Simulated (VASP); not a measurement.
Runs of VASP 6.6.1 on Zr. The structure is that of space group Fm-3m (No. 225), or close to it. The cells are those of the table. 

```tsv
cell	gap on the mesh (eV)	pressure (GPa)
a = 3.286, b = 3.286, c = 3.189 Å, angles 61.0, 61.0, 58.1°, 1 atom	none	-3.5
a = 3.262, b = 3.262, c = 3.189 Å, angles 60.7, 60.7, 58.5°, 1 atom	none	-2.3
a = 3.213, b = 3.213, c = 3.189 Å, angles 60.2, 60.2, 59.5°, 1 atom	none	(a)
a = 3.142, b = 3.142, c = 3.189 Å, angles 59.5, 59.5, 61.0°, 1 atom	none	4.6
```

Alike in all rows: task single point; level r2SCAN; potentials or basis VASP PAW PBE potentials, release 64 (Zr_sv); no spin polarisation; k mesh 18 × 18 × 18; cutoff (eV) 520; smearing gaussian 0.15 eV.

Fill in the values left out.

(a) 0.2.

Caveats: the PAW data sets were made with another functional, which shifts forces and pressure a little; the cell stands under tension (at least some runs); the cell stands under pressure (at least some runs).

A k mesh can miss the band edges, and the runs leave out spin-orbit coupling on Zr.

A gap of «none» marks levels without a gap at the run's occupations.

Run times: 4 timed runs behind this (r2SCAN single point) took 98 s to 2.1 min of wall time each, on one MPI rank of Intel Xeon 6975P-C (Granite Rapids). Launch command: `mpirun -np 1 vasp_std > vasp.out`. The hosts were shared, so the times are rough.
